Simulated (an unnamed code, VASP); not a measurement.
**Tl3S: VASP beside the unnamed code**

INCAR

```
ALGO = Normal
EDIFF = 1E-7
ENCUT = 520
GGA = PS
ISIF = 2
ISMEAR = 0
LASPH = True
LCHARG = False
LREAL = False
LWAVE = False
NBANDS = 30
NELM = 100
PREC = Accurate
SIGMA = 0.1
```

The input KPOINTS:

```
k-points
0
Gamma
  12 12 12
```

POSCAR

```
Tl3S
1.0
   -2.3584460846      2.3584460846      4.8505870472
    2.3584460846     -2.3584460846      4.8505870472
    2.3584460846      2.3584460846     -4.8505870472
Tl S
3 1
Direct
    0.7500000000      0.2500000000      0.5000000000
    0.2500000000      0.7500000000      0.5000000000
    0.5000000000      0.5000000000      0.0000000000
    0.0000000000      0.0000000000      0.0000000000
```

Input for the unnamed code:

```yaml
crystal:
  lattice:
    - [-2.3584460846, 2.3584460846, 4.8505870472]
    - [2.3584460846, -2.3584460846, 4.8505870472]
    - [2.3584460846, 2.3584460846, -4.8505870472]
  atoms:
    - { symbol: Tl, position: [0.75, 0.25, 0.5] }
    - { symbol: Tl, position: [0.25, 0.75, 0.5] }
    - { symbol: Tl, position: [0.5, 0.5, 0.0] }
    - { symbol: S, position: [0.0, 0.0, 0.0] }
basis:
  ecutwfc: 420
kpoints:
  mp_grid: { grid: [12, 12, 12] }
hamiltonian:
  xc: pbesol
scf:
  occupations: { method: gaussian, width: 0.1 }
output:
  forces: true
  stress: true
  eigenvalues: true
```

Alike in both runs: task single point; functional PBEsol; k mesh 12 × 12 × 12; occupations gaussian, width 0.1 eV; no spin polarisation.

|  | VASP | unnamed code |
| --- | --- | --- |
| version | VASP 6.6.1 | unnamed code |
| potentials or method | VASP PAW PBE potentials, release 64 (Tl_d, S) | scalar-relativistic, plane waves, PAW |
| plane-wave cutoff (eV) | 520 | 420 |
| valence electrons in the cell | 45 | 45 |

|  | VASP | unnamed code | unnamed code less VASP |
| --- | --- | --- | --- |
| gap on the k mesh at the Fermi level (eV) | none | none | - |
| pressure (GPa) | -1.3 | -1.3 | +0.05 |
| traceless stress, the component that is largest in VASP (GPa) | 0.79 | 0.80 | +0.002 |

VASP's potentials were made for PBE, not for PBEsol. A gap of «none» marks a metal or a gap that the smearing closes.

Spin-orbit coupling is off throughout.

How long it took:

- unnamed code: 14 s of wall time on 1 thread (processor not recorded), started by `dft run input.yaml --threads 1 --pin off --max-ram 1331MiB --backend cpu --events-out ev --progress --plain --runs-dir out`.

Each run was timed once on a shared host, so it is rough. A run may also have computed things that aren't shown. The unnamed code was a development build. These times show the scale of the cost.
